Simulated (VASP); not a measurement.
# Mo (P-3m1) in VASP: relaxation of cell and atoms with PBE

Aim: the relaxation of cell and atoms of Mo with PBE.

All numbers are computed with VASP 6.6.1; they aren't measurements. Logs are shortened: lines on timing, memory, paths and dates and some standing lists are left out, and cuts for length are marked.

## Step 1: The cell of the first run

Symmetry: P-3m1, No. 164, trigonal system. Conventional cell: a = 2.776 Å, b = 2.776 Å, c = 19.270 Å, α = 90.00°, β = 90.00°, γ = 120.00°. Mo (site symmetry 3m) has 12 Mo at 2.78 to 2.90 Å within 3.7 Å. Mo (site symmetry 3m) has 12 Mo at 2.78 to 2.90 Å within 3.7 Å. Within 3.7 Å of Mo (site symmetry 3m) lie 12 Mo at 2.78 to 2.90 Å. Within 3.7 Å of Mo (site symmetry 3m) lie 12 Mo at 2.78 to 2.90 Å.

The cell was generated, and may not be a known phase.

## Step 2: Relaxation of cell and atoms, PBE

Input file INCAR:

```
ALGO = Fast ; EDIFF = 1E-6
EDIFFG = -0.01 ; ENCUT = 600
GGA = PE ; IBRION = 2
ISIF = 3 ; ISMEAR = 0
KPAR = 4 ; LASPH = T
LCHARG = F ; LREAL = F
LWAVE = F ; NELM = 100
NSW = 100 ; PREC = Accurate
SIGMA = 0.1
```

Input file KPOINTS:

```
k-points
0
Gamma
  18 18 2
```

Input file POSCAR:

```
Mo
1.0
    2.7757854386      0.0000000000      0.0000000000
   -1.3878927193      2.4039007052      0.0000000000
    0.0000000000      0.0000000000     19.2702902659
Mo
8
Direct
    0.0000000000      0.0000000000      0.6875545881
    0.3333333333      0.6666666667      0.8123734736
    0.6666666667      0.3333333333      0.9377993364
    0.3333333333      0.6666666667      0.0622006636
    0.6666666667      0.3333333333      0.1876265264
    0.0000000000      0.0000000000      0.3124454119
    0.3333333333      0.6666666667      0.4378056635
    0.6666666667      0.3333333333      0.5621943365
```

Potentials or basis: VASP PAW PBE potentials, release 64 (Mo_sv).

Started as:

```bash
$ cat potpaw_PBE.64/Mo_sv/POTCAR > POTCAR
$ mpirun -np 4 vasp_std > vasp.out
```

OUTCAR:

```text
EDIFF = 1E-6
   EDIFFG = -0.01
   ENCUT = 600
   GGA = PE
   IBRION = 2
   ISIF = 3
   ISMEAR = 0
   LASPH = T
   LREAL = F
   NELM = 100
   NSW = 100
   PREC = Accurate

 ion  position               nearest neighbor table
   1  0.000  0.000  0.688-   2 2.89   2 2.89   2 2.89   8 2.90   8 2.90   8 2.90
   2  0.333  0.667  0.812-   1 2.89   1 2.89   1 2.89   3 2.90   3 2.90   3 2.90
   3  0.667  0.333  0.938-   4 2.88   4 2.88   4 2.88   2 2.90   2 2.90   2 2.90
   4  0.333  0.667  0.062-   3 2.88   3 2.88   3 2.88   5 2.90   5 2.90   5 2.90
   5  0.667  0.333  0.188-   6 2.89   6 2.89   6 2.89   4 2.90   4 2.90   4 2.90
   6  0.000  0.000  0.312-   5 2.89   5 2.89   5 2.89   7 2.90   7 2.90   7 2.90
   7  0.333  0.667  0.438-   8 2.88   8 2.88   8 2.88   6 2.90   6 2.90   6 2.90
   8  0.667  0.333  0.562-   7 2.88   7 2.88   7 2.88   1 2.90   1 2.90   1 2.90

  LATTYP: Found a hexagonal cell.
 ALAT       =     2.7757854386
 C/A-ratio  =     6.9422837940

  Lattice vectors:

 A1 = (   2.7757854386,   0.0000000000,   0.0000000000)
 A2 = (  -1.3878927193,   2.4039007052,   0.0000000000)
 A3 = (   0.0000000000,   0.0000000000,  19.2702902659)

Analysis of symmetry for initial positions (statically):
=====================================================================
 Subroutine PRICEL returns:
 Original cell was already a primitive cell.

 Routine SETGRP: Setting up the symmetry group for a
 hexagonal supercell.

 Subroutine GETGRP returns: Found 12 space group operations
 (whereof 12 operations were pure point group operations)
 out of a pool of 24 trial point group operations.

The static configuration has the point symmetry D_3d.

Analysis of symmetry for dynamics (positions and initial velocities):
=====================================================================
 Subroutine PRICEL returns:
 Original cell was already a primitive cell.

 Routine SETGRP: Setting up the symmetry group for a
 hexagonal supercell.

 Subroutine GETGRP returns: Found 12 space group operations
 (whereof 12 operations were pure point group operations)
 out of a pool of 24 trial point group operations.

The dynamic configuration has the point symmetry D_3d.

 Subroutine INISYM returns: Found 12 space group operations
 (whereof 12 operations are pure point group operations),
 and found     1 'primitive' translations

----------------------------------------------------------------------------------------

                                     Primitive cell

  volume of cell :     128.5851

  direct lattice vectors                    reciprocal lattice vectors
[... 121 lines left out ...]
  Fermi-wavevector in a.u.,A,eV,Ry     =   1.563450  2.954492 33.257746  2.444375
  Thomas-Fermi vector in A             =   2.666219
   LORBIT       =      0    0 simple, 1 ext, 2 COOP (PROOUT), +10 PAW based schemes
   GGA     = PE    functional components
   LHFCALC =     F    Hartree Fock is set to
   AEXX    =    0.0000 exact exchange contribution
   IVDW    =     0    specifies the selected vdW correction
   LEPSILON=     F    determine dielectric tensor
   LRPA    =     F    only Hartree local field effects (RPA)
 conjugate gradient relaxation of ions
 non-spin polarized calculation
 RMM-DIIS sequential band-by-band and
 Gauss-broadening in eV      SIGMA  =   0.10
  energy-cutoff  :      600.00
  volume of cell :      128.59
 maximum number of plane-waves:      4373
 NGX is ok and might be reduce to    24

--------------------------------------- Ionic step        1  -------------------------------------------

 number of electron     111.9999995 magnetization

 Free energy of the ion-electron system (eV)
  ---------------------------------------------------
  ext. energy  EPLUGINS =         0.00000000
  ---------------------------------------------------
  free energy    TOTEN  =       -84.10917007 eV

  energy without entropy =      -84.05567222  energy(sigma->0) =      -84.08242114

------------------------ aborting loop because EDIFF is reached ----------------------------------------

  FORCE on cell =-STRESS in cart. coord.  units (eV):
  Direction    XX          YY          ZZ          XY          YZ          ZX
  --------------------------------------------------------------------------------------
  -------------------------------------------------------------------------------------
  Total        0.1992174      0.1992174      0.5080497      0.0000000     -0.0000000     -0.0000000
  in kB        2.4822593      2.4822593      6.3303259      0.0000000     -0.0000000     -0.0000000
  external PRESSURE =       3.7649481 kB  Pullay stress =       0.0000000 kB
[... 107 lines left out ...]
  FREE ENERGIE OF THE ION-ELECTRON SYSTEM (eV)
  ---------------------------------------------------
  free  energy   TOTEN  =       -84.1119573448 eV

  energy  without entropy=      -84.0581746487  energy(sigma->0) =      -84.08506600

[... ionic steps 4 to 9 ...]

--------------------------------------- Ionic step       10  -------------------------------------------

 number of electron     111.9999994 magnetization

------------------------ aborting loop because EDIFF is reached ----------------------------------------
[... 79 lines left out ...]
--------------------------------------- Ionic step       12  -------------------------------------------

 number of electron     111.9999994 magnetization

 Free energy of the ion-electron system (eV)
  ---------------------------------------------------
  ext. energy  EPLUGINS =         0.00000000
  ---------------------------------------------------
  free energy    TOTEN  =       -84.11408425 eV

  energy without entropy =      -84.06020828  energy(sigma->0) =      -84.08714626

 E-fermi :  11.7882     XC(G=0): -13.2040

 val. band max:       11.7879300076   @ k =   0.2222   0.1667   0.0000
 cond. band min:      11.7920978527   @ k =   0.3333   0.0556   0.0000
 fundamental gap:      0.0041678451
 Fermi energy:        11.7882063849

 k-point     1 :       0.0000    0.0000    0.0000
  band No.  band energies     occupation
      1     -49.0296      2.00000
      2     -48.9954      2.00000
      3     -48.9899      2.00000
      4     -48.9396      2.00000
      5     -48.9318      2.00000
      6     -48.8835      2.00000
[... 1669 lines left out ...]
     66      14.9504      0.00000
     67      14.9978      0.00000

 [... further k-points ...]
[... 5 lines left out ...]
  --------------------------------------------------------------------------------------
  -------------------------------------------------------------------------------------
  Total        0.0033661      0.0033661      0.0254704      0.0000000      0.0000000     -0.0000000
  in kB        0.0418728      0.0418728      0.3168368      0.0000000      0.0000000     -0.0000000
  external PRESSURE =       0.1335275 kB  Pullay stress =       0.0000000 kB
[... 23 lines left out ...]
  FREE ENERGIE OF THE ION-ELECTRON SYSTEM (eV)
  ---------------------------------------------------
  free  energy   TOTEN  =       -84.1140842538 eV

  energy  without entropy=      -84.0602082762  energy(sigma->0) =      -84.08714626

 reached required accuracy - stopping structural energy minimisation
```

OSZICAR:

```text
N       E                     dE             d eps       ncg     rms          rms(c)
DAV:   1     0.158503128916E+04    0.15850E+04   -0.75412E+04 10124   0.197E+03
DAV:   2    -0.218309628366E+02   -0.16069E+04   -0.15663E+04 10692   0.593E+02
DAV:   3    -0.870644478042E+02   -0.65233E+02   -0.61997E+02 13383   0.109E+02
[... 135 lines left out ...]
RMM:   4    -0.841141467816E+02    0.35412E-03   -0.26450E-04 10699   0.638E-02    0.509E-02
RMM:   5    -0.841140783719E+02    0.68410E-04   -0.52595E-05 10459   0.283E-02    0.221E-02
RMM:   6    -0.841140860374E+02   -0.76655E-05   -0.29101E-05 10631   0.161E-02    0.179E-02
RMM:   7    -0.841140833025E+02    0.27349E-05   -0.11679E-05  8424   0.117E-02    0.509E-03
RMM:   8    -0.841140842538E+02   -0.95128E-06   -0.26043E-06  6572   0.627E-03
  12 F= -.84114084E+02 E0= -.84087146E+02  d E =-.365460E-04
```

CONTCAR:

```text
Mo
   1.00000000000000
     2.7758277467988304    0.0000000000000002    0.0000000000000000
    -1.3879138733994152    2.4039373451749730    0.0000000000000000
     0.0000000000000000   -0.0000000000000003   19.3016689827612389
  Mo
     8
Direct
     1.0000000000000000    1.0000000000000000    0.6872553711273968
     0.3333333332999970    0.6666666667000030    0.8116965676694556
     0.6666666667000030    0.3333333332999970    0.9368907427891311
     0.3333333332999970    0.6666666667000030    0.0631092572108690
     0.6666666667000030    0.3333333332999970    0.1883034323305443
     0.0000000000000000    0.0000000000000000    0.3127446288726033
     0.3333333332999970    0.6666666667000030    0.4375499020805134
     0.6666666667000030    0.3333333332999970    0.5624500979194865

  0.00000000E+00  0.00000000E+00  0.00000000E+00
  0.00000000E+00  0.00000000E+00  0.00000000E+00
  0.00000000E+00  0.00000000E+00  0.00000000E+00
  0.00000000E+00  0.00000000E+00  0.00000000E+00
  0.00000000E+00  0.00000000E+00  0.00000000E+00
  0.00000000E+00  0.00000000E+00  0.00000000E+00
  0.00000000E+00  0.00000000E+00  0.00000000E+00
  0.00000000E+00  0.00000000E+00  0.00000000E+00
```

It took 54 min on 4 MPI ranks of Oxide Virtual Turin-like, shared host; peak memory 0.65 GiB.

Results:

```
Free energy                           : -84.1141 eV
Relaxed volume                        : 16.10 Å³/atom
Relaxed cell                          : a = 2.776 Å, b = 2.776 Å, c = 19.302 Å, α = 90.00°, β = 90.00°, γ = 120.00°
Space group after relaxing (to 0.1 Å) : P-3m1 (No. 164)
Energy gained by relaxing             : 0.6 meV/atom
Ionic steps                           : 12
Pressure after relaxing               : 0.0 GPa
Largest force after relaxing          : 0.003 eV/Å
Band gap on the k mesh                : zero (bands 56 and 57 overlap by 1.59 eV)
```

Forces in eV/Å, atoms in the order of the input:
```
Mo   0.000  0.000 -0.003
Mo   0.000  0.000 -0.001
Mo   0.000  0.000  0.003
Mo   0.000  0.000 -0.003
Mo   0.000  0.000  0.001
Mo   0.000  0.000  0.003
Mo   0.000  0.000 -0.001
Mo   0.000  0.000  0.001
```

The path:
| step | energy change (eV) | largest force (eV/Å) | pressure (GPa) | volume (Å³) |
| --- | --- | --- | --- | --- |
| 1 | 0.0000 | 0.2130 | 0.38 | 128.59 |
| 2 | -0.0024 | 0.0773 | -0.88 | 129.29 |
| 3 | -0.0028 | 0.0843 | -0.56 | 129.10 |
| 4 | -0.0037 | 0.0889 | 0.41 | 128.62 |
| 5 | -0.0041 | 0.0781 | 0.06 | 128.79 |
| 6 | -0.0045 | 0.0406 | 0.01 | 128.81 |
| 7 | -0.0047 | 0.0269 | -0.01 | 128.83 |
| 8 | -0.0048 | 0.0209 | -0.01 | 128.82 |
| 9 | -0.0048 | 0.0197 | 0.04 | 128.78 |
| 10 | -0.0049 | 0.0108 | -0.07 | 128.84 |
| 11 | -0.0049 | 0.0093 | -0.07 | 128.85 |
| 12 | -0.0049 | 0.0033 | 0.01 | 128.80 |

Final structure:
```yaml
crystal:
  lattice:
    - [2.77583, 0.00000, 0.00000]
    - [-1.38791, 2.40394, 0.00000]
    - [0.00000, 0.00000, 19.30167]
  atoms:
    - { symbol: Mo, position: [0.00000, 0.00000, 0.68726] }
    - { symbol: Mo, position: [0.33333, 0.66667, 0.81170] }
    - { symbol: Mo, position: [0.66667, 0.33333, 0.93689] }
    - { symbol: Mo, position: [0.33333, 0.66667, 0.06311] }
    - { symbol: Mo, position: [0.66667, 0.33333, 0.18830] }
    - { symbol: Mo, position: [0.00000, 0.00000, 0.31274] }
    - { symbol: Mo, position: [0.33333, 0.66667, 0.43755] }
    - { symbol: Mo, position: [0.66667, 0.33333, 0.56245] }
```

Levels at points of the mesh, in eV from the Fermi level:
```tsv
k point	band 52	band 53	band 54	band 55	band 56	band 57	band 58	band 59	band 60	band 61
(0.00, 0.00, 0.00)	-0.47	-0.47	-0.46	-0.46	-0.42	-0.42	-0.39	-0.35	-0.35	-0.34
(0.50, 0.00, 0.00)	-0.07	-0.04	0.16	0.16	1.17	1.21	1.21	1.48	2.34	2.77
(0.00, 0.00, 0.50)	-0.58	-0.56	-0.56	-0.45	-0.45	-0.38	-0.38	-0.35	-0.35	-0.25
(0.50, 0.00, 0.50)	-0.39	0.24	0.42	0.48	0.49	1.20	1.25	2.02	2.04	2.10
```
